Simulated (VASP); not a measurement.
# TePt (P-6m2) in VASP: further runs

Runs on TePt. Level: LDA+U. Tasks: single point.

Everything below comes from runs of VASP 6.6.1. Logs are shortened: lines on timing, memory, paths and dates and some standing lists are left out, and cuts for length are marked.

## 1. The cell of the first run

Symmetry: P-6m2, No. 187, hexagonal system. The conventional cell has a = 3.955 Å, b = 3.955 Å, c = 3.860 Å, α = 90.00°, β = 90.00°, γ = 120.00°. Pt (site symmetry -6m2) has 6 Te at 2.99 Å and 8 Pt at 3.86 to 3.95 Å within 4.0 Å. Te (site symmetry -6m2) has 6 Pt at 2.99 Å and 8 Te at 3.86 to 3.95 Å within 4.0 Å.

## 2. Single point, LDA+U, collinear spin

Contents of INCAR:

```
SYSTEM = TePt
  PREC = Accurate
  ENCUT = 500
  EDIFF = 1E-6
  ISMEAR = 0
  SIGMA = 0.05
  LREAL = .FALSE.
  LASPH = .TRUE.
  NELM = 200
  ALGO = Normal
  ISIF = 2
  LWAVE = .FALSE.
  LCHARG = .FALSE.
  ISPIN = 2
  MAGMOM = 0.8 0.84
  LORBIT = 11
  NUPDOWN = 2.0
  LMAXMIX = 4
  LDAU = .TRUE.
  LDAUTYPE = 2
  LDAUL = 2 -1
  LDAUU = 7 0
  LDAUJ = 0 0
  LDAUPRINT = 1
  GGA = CA
  NBANDS = 19
  GGA_COMPAT = .FALSE.
```

Contents of KPOINTS:

```
regular mesh
0
G
  6 6 5
  0 0 0
```

Contents of POSCAR:

```
TePt
1.0
    3.9548758500      0.0000000000      0.0000000000
   -1.9774379300      3.4250229600      0.0000000000
    0.0000000000      0.0000000000      3.8597628900
Pt Te
1 1
Direct
    0.0000000000      0.0000000000      0.0000000000
    0.6666666667      0.3333333333      0.5000000000
```

Potentials or basis: VASP PAW LDA potentials, release 64 (Pt, Te).

Started as:

```bash
> cat potpaw_LDA.64/Pt/POTCAR potpaw_LDA.64/Te/POTCAR > POTCAR
> mpirun -np 1 vasp_std > vasp.out
```

OUTCAR:

```text
SYSTEM = TePt
   PREC = Accurate
   ENCUT = 500
   EDIFF = 1E-6
   ISMEAR = 0
   LREAL = .FALSE.
   LASPH = .TRUE.
   NELM = 200
   ISIF = 2
   ISPIN = 2
   LORBIT = 11
   NUPDOWN = 2.0
   GGA = CA

 ion  position               nearest neighbor table
   1  0.000  0.000  0.000-   2 2.99   2 2.99   2 2.99   2 2.99   2 2.99   2 2.99
   2  0.667  0.333  0.500-   1 2.99   1 2.99   1 2.99   1 2.99   1 2.99   1 2.99

  LATTYP: Found a hexagonal cell.
 ALAT       =     3.9548758500
 C/A-ratio  =     0.9759504562

  Lattice vectors:

 A1 = (   3.9548758500,   0.0000000000,   0.0000000000)
 A2 = (  -1.9774379300,   3.4250229600,   0.0000000000)
 A3 = (   0.0000000000,   0.0000000000,   3.8597628900)

Analysis of symmetry for initial positions (statically):
=====================================================================
 Subroutine PRICEL returns:
 Original cell was already a primitive cell.

 Routine SETGRP: Setting up the symmetry group for a
 hexagonal supercell.

 Subroutine GETGRP returns: Found 12 space group operations
 (whereof 12 operations were pure point group operations)
 out of a pool of 24 trial point group operations.

The static configuration has the point symmetry D_3h.

Analysis of symmetry for dynamics (positions and initial velocities):
=====================================================================
 Subroutine PRICEL returns:
 Original cell was already a primitive cell.

 Routine SETGRP: Setting up the symmetry group for a
 hexagonal supercell.

 Subroutine GETGRP returns: Found 12 space group operations
 (whereof 12 operations were pure point group operations)
 out of a pool of 24 trial point group operations.

The dynamic configuration has the point symmetry D_3h.

Analysis of structural, dynamic, and magnetic symmetry:
=====================================================================
 Subroutine PRICEL returns:
 Original cell was already a primitive cell.

 Routine SETGRP: Setting up the symmetry group for a
 hexagonal supercell.

 Subroutine GETGRP returns: Found 12 space group operations
 (whereof 12 operations were pure point group operations)
 out of a pool of 24 trial point group operations.

The overall configuration has the point symmetry D_3h.

 Subroutine INISYM returns: Found 12 space group operations
 (whereof 12 operations are pure point group operations),
 and found     1 'primitive' translations

----------------------------------------------------------------------------------------

                                     Primitive cell

  volume of cell :      52.2826

  direct lattice vectors                    reciprocal lattice vectors
     3.954875850  0.000000000  0.000000000     0.252852438  0.145984423  0.000000000
    -1.977437930  3.425022960  0.000000000     0.000000000  0.291968846  0.000000000
     0.000000000  0.000000000  3.859762890     0.000000000  0.000000000  0.259083272

  length of vectors
     3.954875850  3.954875857  3.859762890     0.291968846  0.291968846  0.259083272

  position of ions in fractional coordinates (direct lattice)
     0.000000000  0.000000000  0.000000000
     0.666666667  0.333333333  0.500000000

  ion indices of the primitive-cell ions
   primitive index   ion index
                 1           1
                 2           2

----------------------------------------------------------------------------------------

 KPOINTS: regular mesh

Automatic generation of k-mesh.
 Grid dimensions read from file:
 generate k-points for:    6    6    5

 Generating k-lattice:

  Cartesian coordinates                     Fractional coordinates (reciprocal lattice)
     0.042142073  0.024330737  0.000000000     0.166666667  0.000000000  0.000000000
     0.000000000  0.048661474  0.000000000     0.000000000  0.166666667  0.000000000
     0.000000000  0.000000000  0.051816654     0.000000000  0.000000000  0.200000000

  Length of vectors
     0.048661474  0.048661474  0.051816654

  Shift w.r.t. Gamma in fractional coordinates (k-lattice)
     0.000000000  0.000000000  0.000000000

 Subroutine IBZKPT returns following result:
 ===========================================

 Found     21 irreducible k-points:

 Following reciprocal coordinates:
            Coordinates               Weight
  0.000000  0.000000  0.000000      1.000000
  0.166667  0.000000  0.000000      6.000000
  0.333333  0.000000  0.000000      6.000000
  0.500000  0.000000  0.000000      3.000000
  0.166667  0.166667  0.000000      6.000000
  0.333333  0.166667  0.000000     12.000000
[... 13 lines left out ...]
  0.333333  0.166667  0.400000     24.000000
  0.333333  0.333333  0.400000      4.000000
   k-points           NKPTS =     21   k-points in BZ     NKDIM =     21   number of bands    NBANDS=     19
   number of dos      NEDOS =    301   number of ions     NIONS =      2
   total plane-waves  NPLWV =  25200
   dimension x,y,z NGX =    30 NGY =   30 NGZ =   28
   dimension x,y,z NGXF=    60 NGYF=   60 NGZF=   56
   ions per type =               1   1
   NGX,Y,Z   is equivalent  to a cutoff of  12.61, 12.61, 12.06 a.u.
   NGXF,Y,Z  is equivalent  to a cutoff of  25.22, 25.22, 24.12 a.u.
 SYSTEM =  TePt
   PREC   = accura    normal or accurate (medium, high low for compatibility)
   ISTART =      0    job   : 0-new  1-cont  2-samecut
   ICHARG =      2    charge: 1-file 2-atom 10-const
   ISPIN  =      2    spin polarized calculation?
   LNONCOLLINEAR =      F non collinear calculations
   LSORBIT =      F    spin-orbit coupling
   LASPH  =      T    aspherical Exc in radial PAW
   ENCUT  =  500.0 eV  36.75 Ry    6.06 a.u.   7.21  7.21  7.04*2*pi/ulx,y,z
   NELM   =    200;   NELMIN=  2; NELMDL= -5     # of ELM steps
   EDIFF  = 0.1E-05   stopping-criterion for ELM
   LREAL  =      F    real-space projection
   EDIFFG = 0.1E-04   stopping-criterion for IOM
   NSW    =      0    number of steps for IOM
   IBRION =     -1    ionic relax: 0-MD 1-quasi-New 2-CG
   NFREE  =      0    steps in history (QN), initial steepest desc. (CG)
   ISIF   =      2    stress and relaxation
   ISYM   =      2    0-nonsym 1-usesym 2-fastsym
   POTIM  = 0.5000    time-step for ionic-motion
   TEBEG  =    0.0;   TEEND  =   0.0 temperature during run
   PSTRESS=    0.0 pullay stress
   NELECT =      16.0000    total number of electrons
   NUPDOWN=       2.0000    fix difference up-down
   EMIN   =  10.00;   EMAX   =-10.00  energy-range for DOS
   EFERMI =   0.00;   METHOD = LEGACY
   ISMEAR =     0;   SIGMA  =   0.05  broadening in eV -4-tet -1-fermi 0-gaus
   EFERMI_NEDOS =   21; number of points for ismear=-14 and -15
   IALGO  =     38    algorithm
   IMIX   =      4    mixing-type and parameters
     AMIX     =   0.40;   BMIX     =  1.00
     AMIX_MAG =   1.60;   BMIX_MAG =  1.00
  volume/ion in A,a.u.               =      26.14       176.41
  Fermi-wavevector in a.u.,A,eV,Ry     =   1.103221  2.084785 16.559603  1.217096
  Thomas-Fermi vector in A             =   2.239676
   LORBIT       =     11    0 simple, 1 ext, 2 COOP (PROOUT), +10 PAW based schemes
 LDA+U is selected, type is set to LDAUTYPE =  2
   angular momentum for each species LDAUL =     2   -1
   U (eV)           for each species LDAUU =   7.0  0.0
   J (eV)           for each species LDAUJ =   0.0  0.0
   GGA     = CA    functional components
   LHFCALC =     F    Hartree Fock is set to
   AEXX    =    0.0000 exact exchange contribution
   IVDW    =     0    specifies the selected vdW correction
   LEPSILON=     F    determine dielectric tensor
   LRPA    =     F    only Hartree local field effects (RPA)
 spin polarized calculation
 Gauss-broadening in eV      SIGMA  =   0.05
  energy-cutoff  :      500.00
  volume of cell :       52.28
 maximum number of plane-waves:      1347
 NGX is ok and might be reduce to    30

atom =   1  type =  1  l = 2

 onsite density matrix

spin component  1

  0.9610  0.0000  0.0000 -0.0000  0.0000
  0.0000  0.9756  0.0000 -0.0000 -0.0000
  0.0000  0.0000  0.9609 -0.0000  0.0000
 -0.0000 -0.0000 -0.0000  0.9756 -0.0000
  0.0000 -0.0000  0.0000 -0.0000  0.9610

spin component  2

  0.9148  0.0000  0.0000  0.0000  0.0000
  0.0000  0.5503 -0.0000 -0.0000  0.0000
  0.0000 -0.0000  0.9461 -0.0000  0.0000
  0.0000 -0.0000 -0.0000  0.5503  0.0000
  0.0000  0.0000  0.0000  0.0000  0.9148

 occupancies and eigenvectors

  o =  0.5503  v =  0.0000  0.0000  0.0000  0.0000  0.0000  0.0000 -0.3787 -0.0000 -0.9255 -0.0000      0.0000  0.0000  0.0000  0.0000  0.0000  0.0000  0.0000  0.0000  0.0000  0.0000
  o =  0.5503  v =  0.0000  0.0000  0.0000  0.0000  0.0000 -0.0000 -0.9255 -0.0000  0.3787 -0.0000      0.0000  0.0000  0.0000  0.0000  0.0000  0.0000  0.0000  0.0000  0.0000  0.0000
  o =  0.9148  v =  0.0000  0.0000  0.0000  0.0000  0.0000 -0.2672 -0.0000 -0.0000  0.0000  0.9636      0.0000  0.0000  0.0000  0.0000  0.0000  0.0000  0.0000  0.0000  0.0000  0.0000
  o =  0.9148  v =  0.0000  0.0000  0.0000  0.0000  0.0000 -0.9636  0.0000  0.0000 -0.0000 -0.2672      0.0000  0.0000  0.0000  0.0000  0.0000  0.0000  0.0000  0.0000  0.0000  0.0000
  o =  0.9461  v =  0.0000  0.0000  0.0000  0.0000  0.0000 -0.0000  0.0000 -1.0000  0.0000 -0.0000      0.0000  0.0000  0.0000  0.0000  0.0000  0.0000  0.0000  0.0000  0.0000  0.0000
  o =  0.9609  v = -0.0000  0.0000  1.0000  0.0000 -0.0000  0.0000  0.0000  0.0000  0.0000  0.0000      0.0000  0.0000  0.0000  0.0000  0.0000  0.0000  0.0000  0.0000  0.0000  0.0000
  o =  0.9610  v = -0.7145 -0.0000 -0.0000 -0.0000  0.6996  0.0000  0.0000  0.0000  0.0000  0.0000      0.0000  0.0000  0.0000  0.0000  0.0000  0.0000  0.0000  0.0000  0.0000  0.0000
  o =  0.9610  v =  0.6996 -0.0000  0.0000  0.0000  0.7145  0.0000  0.0000  0.0000  0.0000  0.0000      0.0000  0.0000  0.0000  0.0000  0.0000  0.0000  0.0000  0.0000  0.0000  0.0000
  o =  0.9756  v = -0.0000  0.3787 -0.0000  0.9255  0.0000  0.0000  0.0000  0.0000  0.0000  0.0000      0.0000  0.0000  0.0000  0.0000  0.0000  0.0000  0.0000  0.0000  0.0000  0.0000
  o =  0.9756  v = -0.0000 -0.9255  0.0000  0.3787 -0.0000  0.0000  0.0000  0.0000  0.0000  0.0000      0.0000  0.0000  0.0000  0.0000  0.0000  0.0000  0.0000  0.0000  0.0000  0.0000

 number of electron      16.0000002 magnetization       1.9999314

 Free energy of the ion-electron system (eV)
  ---------------------------------------------------
  ext. energy  EPLUGINS =         0.00000000
  ---------------------------------------------------
  free energy    TOTEN  =        -5.19797682 eV

  energy without entropy =       -5.19459379  energy(sigma->0) =       -5.19628531

 E-fermi :   5.0117     XC(G=0): -10.4581

 val. band max:        6.8171043026   @ k =   0.0000   0.0000   0.4000
 cond. band min:       5.0191293199   @ k =   0.1667   0.1667   0.2000
 fundamental gap:     -1.7979749827
 Fermi energy:         6.8376459290

 spin component 1

 k-point     1 :       0.0000    0.0000    0.0000
  band No.  band energies     occupation
      1      -6.3649      1.00000
      2       0.7884      1.00000
      3       1.0372      1.00000
      4       1.0372      1.00000
      5       1.1546      1.00000
      6       1.1546      1.00000
[... 11 lines left out ...]
     18      20.7792      0.00000
     19      20.7792      0.00000
[... 422 lines left out ...]
      2      -0.2710      1.00000
      3       0.4798      1.00000
      4       1.5946      1.00000
      5       1.6657      1.00000
      6       2.0647      1.00000
[... 11 lines left out ...]
     18      21.4627      0.00000
     19      23.1914      0.00000
 Fermi energy:         5.0116887879

 spin component 2

 k-point     1 :       0.0000    0.0000    0.0000
  band No.  band energies     occupation
      1      -5.8748      1.00000
      2       1.2653      1.00000
      3       1.7420      1.00000
      4       1.7420      1.00000
      5       4.7038      1.00000
      6       4.7038      1.00000
[... 11 lines left out ...]
     18      21.1893      0.00000
     19      21.1893      0.00000
[... 423 lines left out ...]
      3       1.9667      1.00000
      4       2.1171      1.00000
      5       2.4157      1.00000
      6       3.2861      1.00000
[... 11 lines left out ...]
     18      22.1443      0.00000
     19      23.6428      0.00000

------------------------ aborting loop because EDIFF is reached ----------------------------------------

  FORCE on cell =-STRESS in cart. coord.  units (eV):
  Direction    XX          YY          ZZ          XY          YZ          ZX
  --------------------------------------------------------------------------------------
  -------------------------------------------------------------------------------------
  Total       -3.7726271     -3.7726271     -5.3276780      0.0000000     -0.0000000     -0.0000000
  in kB     -115.6105560   -115.6105564   -163.2644315      0.0000002     -0.0000000     -0.0000000
  external PRESSURE =    -131.4951813 kB  Pullay stress =       0.0000000 kB

 VOLUME and BASIS-vectors are now :
 -----------------------------------------------------------------------------
  energy-cutoff  :      500.00
  volume of cell :       52.28
      direct lattice vectors                 reciprocal lattice vectors
     3.954875850  0.000000000  0.000000000     0.252852438  0.145984423  0.000000000
    -1.977437930  3.425022960  0.000000000     0.000000000  0.291968846  0.000000000
     0.000000000  0.000000000  3.859762890     0.000000000  0.000000000  0.259083272

 POSITION                                       TOTAL-FORCE (eV/Angst)
 -----------------------------------------------------------------------------------
      0.00000      0.00000      0.00000         0.000000      0.000000      0.000000
      1.97744      1.14167      1.92988        -0.000000     -0.000000      0.000000
 -----------------------------------------------------------------------------------
    total drift:                               -0.000000      0.000000      0.000000

  FREE ENERGIE OF THE ION-ELECTRON SYSTEM (eV)
  ---------------------------------------------------
  free  energy   TOTEN  =        -5.1979768212 eV

  energy  without entropy=       -5.1945937914  energy(sigma->0) =       -5.19628531

 total charge

# of ion       s       p       d       tot
------------------------------------------
    1        0.488   0.237   8.647   9.372
    2        1.394   1.797   0.045   3.236
--------------------------------------------------
tot          1.882   2.034   8.692  12.608

 magnetization (x)

# of ion       s       p       d       tot
------------------------------------------
    1        0.087   0.060   0.951   1.098
    2        0.049   0.485   0.010   0.543
--------------------------------------------------
tot          0.136   0.545   0.960   1.641
```

It took 59 s on 1 thread of Intel Xeon 8481C, shared host; peak memory 0.17 GiB.

What came out:

* Free energy: -5.1980 eV
* Pressure: -13.1 GPa
* Net moment: 2.00 μB per cell
* Site moments: Pt +1.10; Te +0.54 μB
* Valence electrons inside the program's atomic spheres: Pt 9.37; Te 3.24

Eigenvalues of the final occupation matrices:
| site | spin | trace | eigenvalues |
| --- | --- | --- | --- |
| site 1 d | 1 | 4.83 | 0.96 0.96 0.96 0.98 0.98 |
| site 1 d | 2 | 3.88 | 0.55 0.55 0.91 0.91 0.95 |

Caveat: the cell stands under tension; spin-orbit coupling is left out, which moves the levels of the heavy elements; the total moment is fixed, so each spin has its own Fermi level and the state may be an excited one; the U is typed as a test and isn't derived for this compound.

## 3. Single point, LDA+U, collinear spin, zero start

Contents of INCAR:

```
PREC = Accurate ; ENCUT = 500
EDIFF = 1E-6 ; ISMEAR = 0
SIGMA = 0.05 ; LREAL = False
LASPH = True ; NELM = 200
ALGO = Normal ; ISIF = 2
LWAVE = False ; LCHARG = False
ISPIN = 2 ; MAGMOM = 0 0
LORBIT = 11 ; NUPDOWN = 0.0
LMAXMIX = 4 ; LDAU = True
LDAUTYPE = 2 ; LDAUL = 2 -1
LDAUU = 7 0 ; LDAUJ = 0 0
LDAUPRINT = 1 ; NBANDS = 19
GGA_COMPAT = False
```

Contents of KPOINTS:

```
regular mesh
0
Gamma
  6 6 5
```

POSCAR is that of step 2.

Potentials or basis: VASP PAW LDA potentials, release 64 (Pt, Te).

Started as:

```bash
> cat potpaw_LDA.64/Pt/POTCAR potpaw_LDA.64/Te/POTCAR > POTCAR
> mpirun -np 1 vasp_std > vasp.out
```

Run time: 38 s. Hardware: 1 thread of Intel Xeon 8481C, shared host; peak memory 0.17 GiB.

It converged, with:

- Free energy: -6.1423 eV
- Pressure: -19.2 GPa
- Net moment: 0.00 μB per cell
- Valence electrons inside the program's atomic spheres: Pt 9.55; Te 3.15

Stress tensor (GPa, compression positive):
```
-16.92   0.00   0.00
  0.00 -16.92   0.00
  0.00   0.00 -23.70
```

Eigenvalues of the final occupation matrices:
| site | spin | trace | eigenvalues |
| --- | --- | --- | --- |
| site 1 d | 1 | 4.48 | 0.84 0.84 0.93 0.93 0.95 |
| site 1 d | 2 | 4.48 | 0.84 0.84 0.93 0.93 0.95 |

Caveat: the stress differs along the axes, from -24 to -17 GPa; spin-orbit coupling is left out, which moves the levels of the heavy elements; the total moment is fixed, so each spin has its own Fermi level; the U is typed as a test and isn't derived for this compound.

(Part 1 of 2 ends here.)
